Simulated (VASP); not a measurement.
ZnPb2N2, 5 atoms in the cell. It takes space group P-3m1 (No. 164, trigonal). The conventional cell has a = 3.674 Å, b = 3.674 Å, c = 9.267 Å, α = 90.00°, β = 90.00°, γ = 120.00°. Zn (site symmetry -3m) has 2 N at 1.84 Å within 2.4 Å. Pb (site symmetry 3m) has 3 N at 2.37 Å within 3.1 Å. N (site symmetry 3m) has 1 Zn at 1.84 Å and 3 Pb at 2.37 Å within 2.4 Å. 

```yaml
Program: VASP 6.6.1
Task: relaxation of cell and atoms
Functional: LDA
Potentials_or_basis: VASP PAW LDA potentials, release 64 (Zn, Pb_d, N)
Cutoff: 600 eV
k_mesh: 8 × 8 × 3
Occupations: fermi-dirac, width 0.02 eV
Spin: no spin polarisation
Dipole_correction: no
Further_INCAR_settings: ALGO = Normal; EDIFF = 1e-06; IBRION = 2; EDIFFG = -0.01; NSW = 60; ISIF = 3
```

Potentials or basis: VASP PAW LDA potentials, release 64 (Zn, Pb_d, N).

Run with:

```sh
$ cat potpaw_LDA.64/Zn/POTCAR potpaw_LDA.64/Pb_d/POTCAR potpaw_LDA.64/N/POTCAR > POTCAR
$ mpirun -np 1 vasp_std > vasp.out
```

Hardware: 1 thread of Oxide Virtual Turin-like Processor (shared host).

**Question.** Estimate the wall time of this run.

**Answer.** Wall time 37 min on 1 thread of Oxide Virtual Turin-like Processor (shared host), peak memory 0.25 GiB. Counts: scf iterations 167, k points 25, ion steps 24.
